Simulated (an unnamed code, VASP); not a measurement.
**One calculation of GaAs, two programs**

```xyz
2
Lattice="0.0000 2.7605 2.9650 2.7605 0.0000 2.9650 2.7605 2.7605 0.0000" Properties=species:S:1:pos:R:3 pbc="T T T"
Ga    0.0000    0.0000    0.0000
As    1.3802    1.3802    1.4825
```

Alike in both runs: task single point; functional PBE; k mesh 10 × 10 × 10; no spin polarisation.

|  | VASP | unnamed code |
| --- | --- | --- |
| version | VASP 6.6.1 | unnamed code |
| potentials or method | VASP PAW PBE potentials, release 64 (Ga_d, As) | scalar-relativistic, plane waves, PAW |
| plane-wave cutoff (eV) | 500 | 420 |
| occupations | gaussian, width 0.01 eV | fixed |
| valence electrons in the cell | 18 | 28 |

```tsv
	VASP	unnamed code	unnamed code less VASP
gap on the k mesh at the Fermi level (eV)	0.32	0.32	-0.004
least direct gap on the mesh (eV)	0.32	0.32	-0.004
```

VASP's potentials hold 18 valence electrons a cell and the unnamed code's 28, so a difference there can come from the potentials and not from the codes.

How long it took:

- unnamed code: 3.4 s of wall time on 4 threads of an AMD EPYC 7R43 (Zen 3), started by `dft run input.yaml --threads 4 --pin off --max-ram 8192MiB --backend cpu --events-out ev --progress --plain --runs-dir out`.

Each time is that of a single run on a host shared with other jobs, which can slow it. A time includes anything else that the run computed. The unnamed code was a development build. These times show the scale of the cost.
